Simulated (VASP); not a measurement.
A run of VASP 6.6.1:

Contents of POSCAR:

```
Li2O
1.0
    0.0000000000      2.3268543819      2.3268543819
    2.3268543819      0.0000000000      2.3268543819
    2.3268543819      2.3268543819      0.0000000000
O Li
1 2
Direct
    0.0000000000      0.0000000000      0.0000000000
    0.2500000000      0.2500000000      0.2500000000
    0.7500000000      0.7500000000      0.7500000000
```

File INCAR.step1:

```
  GGA = AM
  ISMEAR = 0
  SIGMA = 0.03
  LWAVE = F
  LCHARG = T
  NBANDS = 19
  PREC = Accurate
  LASPH = T
  LREAL = F
  ALGO = Normal
  EDIFF = 1E-6
  NELM = 120
  GGA_COMPAT = F
  ENCUT = 580
  EFERMI = MIDGAP
```

The input KPOINTS.step1:

```
Automatic mesh
0
Gamma
  7 7 7
  0 0 0
```

Contents of INCAR.step2:

```
  GGA = AM
  ISMEAR = 0
  SIGMA = 0.03
  LWAVE = F
  LCHARG = F
  NBANDS = 19
  PREC = Accurate
  LASPH = T
  LREAL = F
  ALGO = Normal
  EDIFF = 1E-6
  NELM = 120
  GGA_COMPAT = F
  ENCUT = 580
  EFERMI = MIDGAP
  ICHARG = 11
```

File KPOINTS.step2:

```
path GXWKGLUWLK,UX
12
line-mode
reciprocal
 0.0000000000  0.0000000000  0.0000000000  G
 0.5000000000  0.0000000000  0.5000000000  X

 0.5000000000  0.0000000000  0.5000000000  X
 0.5000000000  0.2500000000  0.7500000000  W

 0.5000000000  0.2500000000  0.7500000000  W
 0.3750000000  0.3750000000  0.7500000000  K

 0.3750000000  0.3750000000  0.7500000000  K
 0.0000000000  0.0000000000  0.0000000000  G

 0.0000000000  0.0000000000  0.0000000000  G
 0.5000000000  0.5000000000  0.5000000000  L

 0.5000000000  0.5000000000  0.5000000000  L
 0.6250000000  0.2500000000  0.6250000000  U

 0.6250000000  0.2500000000  0.6250000000  U
 0.5000000000  0.2500000000  0.7500000000  W

 0.5000000000  0.2500000000  0.7500000000  W
 0.5000000000  0.5000000000  0.5000000000  L

 0.5000000000  0.5000000000  0.5000000000  L
 0.3750000000  0.3750000000  0.7500000000  K

 0.6250000000  0.2500000000  0.6250000000  U
 0.5000000000  0.0000000000  0.5000000000  X
```

Potentials or basis: VASP PAW PBE potentials, release 64 (O, Li_sv).

Command:

```sh
$ cat potpaw_PBE.64/O/POTCAR potpaw_PBE.64/Li_sv/POTCAR > POTCAR
$ cp INCAR.step1 INCAR
$ cp KPOINTS.step1 KPOINTS
$ mpirun -np 1 vasp_std > vasp.out
$ cp INCAR.step2 INCAR
$ cp KPOINTS.step2 KPOINTS
$ mpirun -np 1 vasp_std > vasp.out
```

Hardware: 1 thread of Intel(R) Xeon(R) 6975P-C (Granite Rapids) (shared host).

Question: How long does it take, and how much memory?

Answer: It took 29 s on 1 thread of Intel(R) Xeon(R) 6975P-C (Granite Rapids), on a shared host, peak memory 0.18 GiB. Counts: k points 120.
